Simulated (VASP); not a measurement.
Write the native input for VASP 6.6.1 that does the following.

| Property | Result |
| --- | --- |
| Task | single point |
| Functional | PBE |
| Dispersion | D3(BJ) |
| Potentials or basis | VASP PAW PBE potentials, release 64 (Hf_pv, O) |
| Cutoff | 520 eV |
| k mesh | 12 × 12 × 1 |
| Occupations | gaussian, width 0.02 eV |
| Spin | no spin polarisation |
| Dipole correction | yes |
| Further INCAR settings | ALGO = Normal; EDIFF = 1e-06; NBANDS = 18; NELMDL = -8 |

The structure of HfO2 lies in POSCAR:

```
HfO2
1.0
    3.3580000000      0.0000000000      0.0000000000
   -1.6790000000      2.9081133059      0.0000000000
    0.0000000000      0.0000000000     32.0000000000
Hf O
1 2
Direct
    0.0000000000      0.0000000000      0.5000000000
    0.3333333333      0.6666666667      0.5364375000
    0.3333333333      0.6666666667      0.4635625000
```

One way to write it, as run:

INCAR

```
PREC     = Accurate       # precision mode
ENCUT    = 520            # plane-wave cutoff, eV
EDIFF    = 1E-6           # SCF threshold, eV
ISMEAR   = 0              # smearing method
SIGMA    = 0.02           # smearing width, eV
LREAL    = F              # projectors in reciprocal space
LASPH    = T              # aspherical terms in the spheres
NELM     = 120            # most SCF steps
ALGO     = Normal         # electronic algorithm
ISIF     = 2              # what is computed and relaxed
LWAVE    = F              # write WAVECAR
LCHARG   = F              # write CHGCAR
LDIPOL   = T            
IDIPOL   = 3            
DIPOL    = 0.5 0.5 0.500
GGA      = PE             # functional
IVDW     = 12             # dispersion correction
NBANDS   = 18             # bands
GGA_COMPAT= F            
NELMDL   = -8
```

KPOINTS

```
Automatic mesh
0
Gamma
  12 12 1
```

Potentials or basis: VASP PAW PBE potentials, release 64 (Hf_pv, O).

Run with:

```sh
$ cat potpaw_PBE.64/Hf_pv/POTCAR potpaw_PBE.64/O/POTCAR > POTCAR
$ mpirun -np 1 vasp_std > vasp.out
```

Results of the run:

- Largest force: 0.694 eV/Å
- Band gap on the k mesh: 1.47 eV (least direct gap 1.60 eV)
- Dispersion energy per atom: -0.096 eV

Caveat: spin-orbit coupling is left out, which moves the levels of the heavy elements.

It took 2.9 min on 1 thread of Intel Xeon 8481C (shared host), peak memory 0.48 GiB.
